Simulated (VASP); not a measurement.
Input of a VASP 6.6.1 run:

File INCAR:

```
  PREC = Accurate
  ENCUT = 500
  EDIFF = 1E-6
  ISMEAR = -1
  SIGMA = 0.05
  LREAL = F
  LASPH = T
  NELM = 120
  ALGO = Normal
  ISIF = 2
  LWAVE = F
  LCHARG = F
  NBANDS = 12
  GGA_COMPAT = F
```

The input KPOINTS:

```
Automatic mesh
0
Gamma
  18 18 18
```

The input POSCAR:

```
Zn
1.0
   -1.5690370000      1.5690370000      1.5690370000
    1.5690370000     -1.5690370000      1.5690370000
    1.5690370000      1.5690370000     -1.5690370000
Zn
1
Direct
    0.0000000000      0.0000000000      0.0000000000
```

Potentials or basis: VASP PAW LDA potentials, release 64 (Zn).

Run with:

```bash
$ cat potpaw_LDA.64/Zn/POTCAR > POTCAR
$ mpirun -np 1 vasp_std > vasp.out
```

(1) Predict the band gap on the k mesh.

(2) Estimate the pressure.

## Answers

(1) zero (bands 6 and 7 overlap by 5.18 eV).

(2) -7.9 GPa.

Caveat: the cell stands under tension.

Timing: the LDA single point behind this took 29 s of wall time on one MPI rank of Intel Xeon 8481C. The host was shared, so the time is rough.
